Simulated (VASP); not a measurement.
# LiH3O2 (P-3m1) in VASP: relaxation of cell and atoms with r2SCAN+rVV10

Aim: the relaxation of cell and atoms of LiH3O2 with r2SCAN+rVV10.

Program: VASP 6.6.1. These are calculated values, not measurements. Logs are shortened: lines on timing, memory, paths and dates and some standing lists are left out, and cuts for length are marked.

### Step 1. The cell of the first run

Symmetry: P-3m1, No. 164, trigonal system. Conventional cell: a = 3.348 Å, b = 3.348 Å, c = 3.935 Å, α = 90.00°, β = 90.00°, γ = 120.00°. Within 3.0 Å of Li (site symmetry -3m) lie 6 O at 2.29 Å and 12 H at 2.58 Å. Within 1.6 Å of H (site symmetry 2/m) lie 2 O at 1.21 Å. O (site symmetry 3m) has 3 H at 1.21 Å within 1.6 Å.

### Step 2. Relaxation of cell and atoms, r2SCAN+rVV10

File POSCAR:

```
LiH3O2
1.0
    3.3483794602      0.0000000000      0.0000000000
   -1.6741897301      2.8997816740      0.0000000000
    0.0000000000      0.0000000000      3.9354175933
Li H O
1 3 2
Direct
    0.0000000000      0.0000000000      0.5000000000
    0.5000000000      0.5000000000      0.0000000000
    0.0000000000      0.5000000000      0.0000000000
    0.5000000000      0.0000000000      0.0000000000
    0.6666666667      0.3333333333      0.8133250798
    0.3333333333      0.6666666667      0.1866749202
```

File INCAR.step1:

```
SYSTEM = LiH3O2
PREC = Accurate ; ENCUT = 830
ISMEAR = -1 ; SIGMA = 0.03
LREAL = .FALSE. ; LASPH = .TRUE.
NELM = 120 ; GGA = PE
ALGO = Normal ; EDIFF = 1E-5
LWAVE = .TRUE. ; LCHARG = .FALSE.
GGA_COMPAT = .FALSE. ; IBRION = 2
ISIF = 3 ; EDIFFG = -0.005
NELMIN = 4 ; NSW = 100
```

File INCAR.step2:

```
SYSTEM = LiH3O2
PREC = Accurate ; ENCUT = 830
EDIFF = 1E-7 ; ISMEAR = -1
SIGMA = 0.03 ; LREAL = .FALSE.
LASPH = .TRUE. ; NELM = 120
ALGO = Normal ; ISIF = 3
LWAVE = .FALSE. ; LCHARG = .FALSE.
METAGGA = R2SCAN ; LMIXTAU = .TRUE.
LUSE_VDW = .TRUE. ; IVDW_NL = 2
BPARAM = 11.95 ; CPARAM = 0.0093
IBRION = 2 ; NSW = 100
EDIFFG = -0.01 ; ISTART = 1
GGA_COMPAT = .FALSE. ; NELMIN = 4
```

File KPOINTS:

```
Automatic mesh
0
G
  12 12 6
  0 0 0
```

Potentials or basis: VASP PAW PBE potentials, release 64 (Li_sv, H, O).

Run with:

```bash
$ cat potpaw_PBE.64/Li_sv/POTCAR potpaw_PBE.64/H/POTCAR potpaw_PBE.64/O/POTCAR > POTCAR
$ cp INCAR.step1 INCAR
$ mpirun -np 1 vasp_std > vasp.out
$ cp INCAR.step2 INCAR
$ mpirun -np 1 vasp_std > vasp.out
```

OUTCAR:

```text
SYSTEM = LiH3O2
   PREC = Accurate
   ENCUT = 830
   EDIFF = 1E-7
   ISMEAR = -1
   LREAL = .FALSE.
   LASPH = .TRUE.
   NELM = 120
   ISIF = 3
   METAGGA = R2SCAN
   IVDW_NL = 2
   BPARAM = 11.95
   IBRION = 2
   NSW = 100
   EDIFFG = -0.01
   ISTART = 1
   NELMIN = 4

 ion  position               nearest neighbor table
   1  0.000  0.000  0.500-
   2  0.500  0.500  0.000-   5 1.21   6 1.21
   3  0.000  0.500  0.000-   5 1.21   6 1.21
   4  0.500  0.000  0.000-   5 1.21   6 1.21
   5  0.667  0.333  0.813-   4 1.21   3 1.21   2 1.21
   6  0.333  0.667  0.187-   4 1.21   3 1.21   2 1.21

  LATTYP: Found a hexagonal cell.
 ALAT       =     3.3483794602
 C/A-ratio  =     1.1753200735

  Lattice vectors:

 A1 = (   3.3483794602,   0.0000000000,   0.0000000000)
 A2 = (  -1.6741897301,   2.8997816740,   0.0000000000)
 A3 = (   0.0000000000,   0.0000000000,   3.9354175933)

Analysis of symmetry for initial positions (statically):
=====================================================================
 Subroutine PRICEL returns:
 Original cell was already a primitive cell.

 Routine SETGRP: Setting up the symmetry group for a
 hexagonal supercell.

 Subroutine GETGRP returns: Found 12 space group operations
 (whereof 12 operations were pure point group operations)
 out of a pool of 24 trial point group operations.

The static configuration has the point symmetry D_3d.

Analysis of symmetry for dynamics (positions and initial velocities):
=====================================================================
 Subroutine PRICEL returns:
 Original cell was already a primitive cell.

 Routine SETGRP: Setting up the symmetry group for a
 hexagonal supercell.

 Subroutine GETGRP returns: Found 12 space group operations
 (whereof 12 operations were pure point group operations)
 out of a pool of 24 trial point group operations.

The dynamic configuration has the point symmetry D_3d.

 Subroutine INISYM returns: Found 12 space group operations
 (whereof 12 operations are pure point group operations),
 and found     1 'primitive' translations

----------------------------------------------------------------------------------------

                                     Primitive cell

  volume of cell :      38.2112

  direct lattice vectors                    reciprocal lattice vectors
     3.348379460  0.000000000  0.000000000     0.298651934  0.172426774  0.000000000
    -1.674189730  2.899781674  0.000000000     0.000000000  0.344853548  0.000000000
     0.000000000  0.000000000  3.935417593     0.000000000  0.000000000  0.254102640

  length of vectors
     3.348379460  3.348379460  3.935417593     0.344853548  0.344853548  0.254102640

  position of ions in fractional coordinates (direct lattice)
     0.000000000  0.000000000  0.500000000
     0.500000000  0.500000000  0.000000000
     1.000000000  0.500000000  0.000000000
     0.500000000  0.000000000  0.000000000
     0.666666667  0.333333333  0.813325080
     0.333333333  0.666666667  0.186674920

  ion indices of the primitive-cell ions
   primitive index   ion index
                 1           1
                 2           2
                 3           3
                 4           4
                 5           5
                 6           6

----------------------------------------------------------------------------------------

 KPOINTS: Automatic mesh

Automatic generation of k-mesh.
 Grid dimensions read from file:
 generate k-points for:   12   12    6

 Generating k-lattice:

  Cartesian coordinates                     Fractional coordinates (reciprocal lattice)
     0.024887661  0.014368898  0.000000000     0.083333333  0.000000000  0.000000000
     0.000000000  0.028737796  0.000000000     0.000000000  0.083333333  0.000000000
     0.000000000  0.000000000  0.042350440     0.000000000  0.000000000  0.166666667

  Length of vectors
     0.028737796  0.028737796  0.042350440

  Shift w.r.t. Gamma in fractional coordinates (k-lattice)
     0.000000000  0.000000000  0.000000000

 Subroutine IBZKPT returns following result:
 ===========================================

 Found    100 irreducible k-points:

 Following reciprocal coordinates:
            Coordinates               Weight
  0.000000  0.000000  0.000000      1.000000
  0.083333  0.000000  0.000000      6.000000
  0.166667  0.000000  0.000000      6.000000
  0.250000  0.000000  0.000000      6.000000
  0.333333  0.000000  0.000000      6.000000
  0.416667  0.000000  0.000000      6.000000
[... 16 lines left out ...]
  0.166667  0.000000  0.166667      6.000000
  0.000000  0.166667  0.166667      6.000000
 [... further k-points ...]
   k-points           NKPTS =    100   k-points in BZ     NKDIM =    100   number of bands    NBANDS=     13
   number of dos      NEDOS =    301   number of ions     NIONS =      6
   total plane-waves  NPLWV =  40960
   dimension x,y,z NGX =    32 NGY =   32 NGZ =   40
   dimension x,y,z NGXF=    64 NGYF=   64 NGZF=   80
   ions per type =               1   3   2
   NGX,Y,Z   is equivalent  to a cutoff of  15.89, 15.89, 16.90 a.u.
   NGXF,Y,Z  is equivalent  to a cutoff of  31.78, 31.78, 33.79 a.u.
 SYSTEM =  LiH3O2
   PREC   = accura    normal or accurate (medium, high low for compatibility)
   ISTART =      1    job   : 0-new  1-cont  2-samecut
   ICHARG =      0    charge: 1-file 2-atom 10-const
   ISPIN  =      1    spin polarized calculation?
   LNONCOLLINEAR =      F non collinear calculations
   LSORBIT =      F    spin-orbit coupling
   LASPH  =      T    aspherical Exc in radial PAW
   ENCUT  =  830.0 eV  61.00 Ry    7.81 a.u.   7.87  7.87  9.24*2*pi/ulx,y,z
   NELM   =    120;   NELMIN=  4; NELMDL=  0     # of ELM steps
   EDIFF  = 0.1E-06   stopping-criterion for ELM
   LREAL  =      F    real-space projection
   EDIFFG = -.1E-01   stopping-criterion for IOM
   NSW    =    100    number of steps for IOM
   IBRION =      2    ionic relax: 0-MD 1-quasi-New 2-CG
   NFREE  =      1    steps in history (QN), initial steepest desc. (CG)
   ISIF   =      3    stress and relaxation
   ISYM   =      2    0-nonsym 1-usesym 2-fastsym
   POTIM  = 0.5000    time-step for ionic-motion
   TEBEG  =    0.0;   TEEND  =   0.0 temperature during run
   PSTRESS=    0.0 pullay stress
   NELECT =      18.0000    total number of electrons
   NUPDOWN=      -1.0000    fix difference up-down
   EMIN   =  10.00;   EMAX   =-10.00  energy-range for DOS
   EFERMI =   0.00;   METHOD = LEGACY
   ISMEAR =    -1;   SIGMA  =   0.03  broadening in eV -4-tet -1-fermi 0-gaus
   EFERMI_NEDOS =   21; number of points for ismear=-14 and -15
   IALGO  =     38    algorithm
   IMIX   =      4    mixing-type and parameters
     AMIX     =   0.40;   BMIX     =  1.00
     AMIX_MAG =   1.60;   BMIX_MAG =  1.00
  volume/ion in A,a.u.               =       6.37        42.98
  Fermi-wavevector in a.u.,A,eV,Ry     =   1.273802  2.407138 22.076440  1.622573
  Thomas-Fermi vector in A             =   2.406606
   LORBIT       =      0    0 simple, 1 ext, 2 COOP (PROOUT), +10 PAW based schemes
   METAGGA = R2SCAN    functional components
   LHFCALC =     F    Hartree Fock is set to
   AEXX    =    0.0000 exact exchange contribution
   IVDW_NL    =     2    kernel type
   BPARAM     =11.9500
   IVDW    =     0    specifies the selected vdW correction
   LEPSILON=     F    determine dielectric tensor
   LRPA    =     F    only Hartree local field effects (RPA)
 conjugate gradient relaxation of ions
 non-spin polarized calculation
  energy-cutoff  :      830.00
  volume of cell :       38.21
 maximum number of plane-waves:      2096
   NGX = 15   NGY = 15   NGZ = 19

--------------------------------------- Ionic step        1  -------------------------------------------

 number of electron      18.0000000 magnetization

 Free energy of the ion-electron system (eV)
  ---------------------------------------------------
  ext. energy  EPLUGINS =         0.00000000
  ---------------------------------------------------
  free energy    TOTEN  =       -31.23532310 eV

  energy without entropy =      -31.23532310  energy(sigma->0) =      -31.23532310

------------------------ aborting loop because EDIFF is reached ----------------------------------------

  FORCE on cell =-STRESS in cart. coord.  units (eV):
  Direction    XX          YY          ZZ          XY          YZ          ZX
  --------------------------------------------------------------------------------------
  -------------------------------------------------------------------------------------
  Total       -0.5880086     -0.5880086     -0.5205969      0.0000000     -0.0000000      0.0000000
  in kB      -24.6549128    -24.6549128    -21.8283748      0.0000000     -0.0000000      0.0000000
  external PRESSURE =     -23.7127335 kB  Pullay stress =       0.0000000 kB
[... 305 lines left out ...]
  energy  without entropy=      -31.2445185774  energy(sigma->0) =      -31.24451858

--------------------------------------- Ionic step        9  -------------------------------------------

 number of electron      17.9999996 magnetization

 Free energy of the ion-electron system (eV)
  ---------------------------------------------------
  ext. energy  EPLUGINS =         0.00000000
  ---------------------------------------------------
  free energy    TOTEN  =       -31.24455905 eV

  energy without entropy =      -31.24455905  energy(sigma->0) =      -31.24455905

 E-fermi :   0.8125     XC(G=0): -10.3578

 val. band max:        0.0231066357   @ k =   0.4167   0.1667   0.5000
 cond. band min:       6.4701716565   @ k =   0.0000   0.0000   0.0000
 fundamental gap:      6.4470650208
 Fermi energy:         0.8124752444

 k-point     1 :       0.0000    0.0000    0.0000
  band No.  band energies     occupation
      1     -44.6354      2.00000
      2     -20.9454      2.00000
      3     -16.5989      2.00000
      4      -4.9300      2.00000
      5      -4.9300      2.00000
      6      -4.5274      2.00000
      7      -0.7935      2.00000
      8      -0.6801      2.00000
      9      -0.6801      2.00000
     10       6.4702      0.00000
     11      10.2847      0.00000
     12      14.2770      0.00000
     13      14.2770      0.00000
[... 353 lines left out ...]
 k-point    24 :       0.0000    0.1667    0.1667
  band No.  band energies     occupation
      1     -44.6339      2.00000
      2     -20.6693      2.00000
      3     -16.8945      2.00000
      4      -5.4507      2.00000
      5      -5.1295      2.00000
      6      -4.2561      2.00000
      7      -1.4518      2.00000
      8      -0.5434      2.00000
      9      -0.4374      2.00000
     10       7.6218      0.00000
     11      10.5992      0.00000
     12      12.9294      0.00000
     13      13.0472      0.00000

 [... further k-points ...]

------------------------ aborting loop because EDIFF is reached ----------------------------------------

  FORCE on cell =-STRESS in cart. coord.  units (eV):
  Direction    XX          YY          ZZ          XY          YZ          ZX
  --------------------------------------------------------------------------------------
  -------------------------------------------------------------------------------------
  Total       -0.0119774     -0.0119774      0.0430557      0.0000000      0.0000000      0.0000000
  in kB       -0.5197041     -0.5197041      1.8682081      0.0000000      0.0000000      0.0000000
  external PRESSURE =       0.2762666 kB  Pullay stress =       0.0000000 kB
[... 21 lines left out ...]
  FREE ENERGIE OF THE ION-ELECTRON SYSTEM (eV)
  ---------------------------------------------------
  free  energy   TOTEN  =       -31.2445590487 eV

  energy  without entropy=      -31.2445590487  energy(sigma->0) =      -31.24455905

 reached required accuracy - stopping structural energy minimisation
```

It took 66 min on 1 thread of Intel Xeon 8259CL, shared host; peak memory 0.44 GiB.

Results:

```yaml
Free_energy: -31.2446 eV
Relaxed_volume: 6.15 Å³/atom
Relaxed_cell: a = 3.306 Å, b = 3.306 Å, c = 3.901 Å, α = 90.00°, β = 90.00°, γ = 120.00°
Space_group_after_relaxing_to_0.1_Å: P-3m1 (No. 164)
Energy_gained_by_relaxing: 1.5 meV/atom
Ionic_steps: 9
Pressure_after_relaxing: 0.0 GPa
Band_gap_on_the_k_mesh: 6.45 eV (least direct gap 7.15 eV)
```

The path:
| step | energy change (eV) | largest force (eV/Å) | pressure (GPa) | volume (Å³) |
| --- | --- | --- | --- | --- |
| 1 | 0.0000 | 0.1159 | -2.37 | 38.21 |
| 2 | -0.0038 | 0.2313 | -0.16 | 37.69 |
| 3 | -0.0039 | 0.1736 | -0.54 | 37.78 |
| 4 | -0.0068 | 0.1225 | -0.32 | 37.47 |
| 5 | -0.0081 | 0.0868 | -0.15 | 37.26 |
| 6 | -0.0092 | 0.0127 | 0.20 | 36.85 |
| 7 | -0.0092 | 0.0212 | 0.16 | 36.90 |
| 8 | -0.0092 | 0.0317 | -0.18 | 36.97 |
| 9 | -0.0092 | 0.0011 | 0.03 | 36.92 |

Final structure:
```
CELL_PARAMETERS angstrom
3.30611 0.00000 0.00000
-1.65306 2.86318 0.00000
0.00000 0.00000 3.90077
ATOMIC_POSITIONS crystal
Li 0.00000 0.00000 0.50000
H 0.50000 0.50000 0.00000
H 0.00000 0.50000 0.00000
H 0.50000 0.00000 0.00000
O 0.66667 0.33333 0.81002
O 0.33333 0.66667 0.18998
```

Levels at points of the mesh, in eV from the valence-band top:
```
           k point  band 6  band 7  band 8  band 9  band 10  band 11  band 12  band 13
(0.00, 0.00, 0.00)   -4.55   -0.82   -0.70   -0.70     6.45    10.26    14.25    14.25
(0.50, 0.00, 0.00)   -4.73   -1.24   -1.13   -0.26     9.88    10.47    12.49    13.39
(0.00, 0.00, 0.50)   -3.48   -2.50   -0.81   -0.81     7.71    10.90    12.57    12.57
(0.50, 0.00, 0.50)   -5.25   -1.01   -0.75   -0.08     9.79    11.55    11.79    14.02
```

Caveat: the PAW data sets were made with another functional, which shifts forces and pressure a little. A k mesh can miss the band edges.
